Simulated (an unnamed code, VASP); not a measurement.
# Two plane-wave programs on Ti12Si

```
Ti Si
1.0
     5.70996    0.00000    0.00000
    -2.85498    4.94497    0.00000
     0.00000    0.00000   21.59326
Ti Si
12 1
Direct
  0.33333 0.16667 0.18524
  0.33333 0.66667 0.18524
  0.83333 0.16667 0.18524
  0.83333 0.66667 0.18524
  0.16667 0.33333 0.28944
  0.16667 0.83333 0.28944
  0.66667 0.33333 0.28944
  0.66667 0.83333 0.28944
  0.00000 0.00000 0.39333
  0.00000 0.50000 0.39333
  0.50000 0.00000 0.39333
  0.50000 0.50000 0.39333
  0.00000 0.00000 0.50911
```

Alike in both runs: task single point; functional PBE; dispersion D3(BJ); k mesh 6 × 6 × 1; occupations gaussian, width 0.1 eV; no spin polarisation.

|  | VASP | unnamed code |
| --- | --- | --- |
| version | VASP 6.6.1 | unnamed code |
| potentials or method | VASP PAW PBE potentials, release 64 (Ti_sv, Si) | scalar-relativistic, plane waves, PAW |
| plane-wave cutoff (eV) | 520 | 420 |
| valence electrons in the cell | 148 | 148 |

```tsv
	VASP	unnamed code	unnamed code less VASP
gap on the k mesh at the Fermi level (eV)	none	none	-
rms of the force components (eV/Å)	0.352	0.354	+0.0015
```

Atom by atom the forces differ by 0.008 eV/Å (rms over components). A gap of «none» marks a metal or a gap that the smearing closes. The unnamed code's warnings: vacuum below fermi.

Time and hardware:

- unnamed code: 9.2 s of wall time on 2 threads of an AMD EPYC 9R45 (Zen 5), started by `dft run input.yaml --threads 2 --pin off --max-ram 6144MiB --backend cpu --events-out ev --progress --plain --runs-dir out`.

Each run was timed once on a shared host, so it is rough. A time includes anything else that the run computed. The unnamed code was a development build.
